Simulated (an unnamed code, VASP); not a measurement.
# Al16Cu: VASP beside the unnamed code

```xyz
17
Lattice="5.6324 0.0000 0.0000 0.0000 7.9655 0.0000 0.0000 0.0000 21.2294" Properties=species:S:1:pos:R:3 pbc="T T T"
Al    1.4081    1.9914    4.0000
Al    1.4081    5.9741    4.0000
Al    4.2243    1.9914    4.0000
Al    4.2243    5.9741    4.0000
Al    0.0000    0.0000    5.4081
Al    0.0000    3.9827    5.4081
Al    2.8162    0.0000    5.4081
Al    2.8162    3.9827    5.4081
Al    1.4081    1.9914    6.8803
Al    1.4081    5.9741    6.8803
Al    4.2243    1.9914    6.8803
Al    4.2243    5.9741    6.8803
Al    0.0000    0.0000    8.2294
Al    0.0000    3.9827    8.2294
Al    2.8162    0.0000    8.2294
Al    2.8162    3.9827    8.2294
Cu    0.0000    1.9914   11.2294
```

Alike in both runs: task single point; functional PBE; dispersion D3(BJ); k mesh 5 × 4 × 1; occupations gaussian, width 0.1 eV; no spin polarisation.

```csv
,VASP,unnamed code
version,VASP 6.6.1,unnamed code
potentials or method,"VASP PAW PBE potentials, release 64 (Al, Cu)","scalar-relativistic, plane waves, PAW"
plane-wave cutoff (eV),520,420
valence electrons in the cell,59,67
```

```tsv
	VASP	unnamed code	unnamed code less VASP
gap on the k mesh at the Fermi level (eV)	none	none	-
rms of the force components (eV/Å)	0.197	0.197	+0.0005
```

Atom by atom the forces differ by 0.002 eV/Å (rms over components). A gap of «none» marks a metal or a gap that the smearing closes. VASP's potentials hold 59 valence electrons a cell and the unnamed code's 67, so a difference there can come from the potentials and not from the codes.

Cost of the runs:

- unnamed code: 32 s of wall time on 1 thread of an Intel Xeon Platinum 8488C (Sapphire Rapids), started by `dft run input.yaml --threads 1 --pin off --max-ram 3072MiB --backend cpu --events-out ev --progress --plain --runs-dir out`.

Each time is that of a single run on a shared host, so it is rough. A time includes anything else that the run computed. The unnamed code was a development build. These times show the scale of the cost.
